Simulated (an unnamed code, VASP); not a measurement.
# Ti16Si32B: VASP beside the unnamed code

```
Ti Si B
1.0
     4.80813    8.27218    0.00000
     4.80813   -8.27218    0.00000
    -4.80813    0.00000   -8.55598
Ti Si B
16 32 1
Direct
  0.24846 0.24675 0.00084
  0.37554 0.11637 0.25430
  0.24792 0.24824 0.50162
  0.37257 0.12253 0.75457
  0.24605 0.74431 0.99600
  0.37483 0.63065 0.25432
  0.25284 0.75192 0.49772
  0.37297 0.62124 0.75071
  0.74961 0.24791 0.00316
  0.87607 0.12260 0.25117
  0.74099 0.23849 0.49775
  0.87811 0.12471 0.75459
  0.74924 0.74750 0.00236
  0.87117 0.62127 0.25116
  0.74980 0.74605 0.50163
  0.87382 0.62214 0.75072
  0.41827 0.07763 0.00292
  0.08074 0.41797 0.00291
  0.04147 0.45228 0.25196
  0.20780 0.29085 0.25122
  0.42329 0.10601 0.52074
  0.07972 0.41602 0.50125
  0.03797 0.45178 0.74892
  0.20591 0.29083 0.75207
  0.41563 0.58043 0.00177
  0.08219 0.91400 0.00176
  0.04298 0.95504 0.25285
  0.16673 0.76725 0.23047
  0.41470 0.57693 0.50138
  0.08042 0.91522 0.50270
  0.04220 0.95395 0.75208
  0.20712 0.78983 0.74896
  0.91902 0.07948 0.00125
  0.57832 0.41440 0.00120
  0.53952 0.45308 0.25122
  0.70655 0.29246 0.25198
  0.91833 0.08012 0.50266
  0.58273 0.41714 0.50138
  0.54135 0.45581 0.75244
  0.70718 0.28503 0.75182
  0.90022 0.56669 0.99074
  0.58662 0.91667 0.99073
  0.55981 0.95611 0.23042
  0.70596 0.79047 0.25282
  0.91765 0.57792 0.50129
  0.59356 0.90735 0.52077
  0.54071 0.95942 0.75183
  0.70713 0.78929 0.75244
  0.43151 0.92975 0.36685
```

Alike in both runs: functional PBE; k mesh 2 × 2 × 2; occupations methfessel-paxton of order 1, width 0.1 eV; no spin polarisation.

The unnamed code relaxed the structure, and its values are those at the end. VASP's run is a single point on that final structure, the one shown.

|  | VASP | unnamed code |
| --- | --- | --- |
| version | VASP 6.6.1 | unnamed code |
| potentials or method | VASP PAW PBE potentials, release 64 (Ti_sv, Si, B) | plane-wave PAW DFT |
| plane-wave cutoff (eV) | 520 | 420 |
| valence electrons in the cell | 323 | 323 |

|  | VASP | unnamed code | unnamed code less VASP |
| --- | --- | --- | --- |
| rms of the force components (eV/Å) | 0.004 | 0.002 | -0.0015 |

With one functional, cell and mesh, what is left measures potentials, basis and numerics.

The k mesh is coarse, so the values compare programs but aren't converged.

Cost of the runs:

- unnamed code: 66 s of wall time on 8 threads of an Intel Xeon Platinum 8488C (Sapphire Rapids), started by `dft run input.yaml --threads 8 --pin off --max-ram 18841MiB --backend cpu --events-out ev --progress --plain --runs-dir out`.

Each run was timed once on a shared host, so it is rough. The unnamed code's time covers its whole relaxation, of 10 steps. The unnamed code was a development build. These times show the scale of the cost.
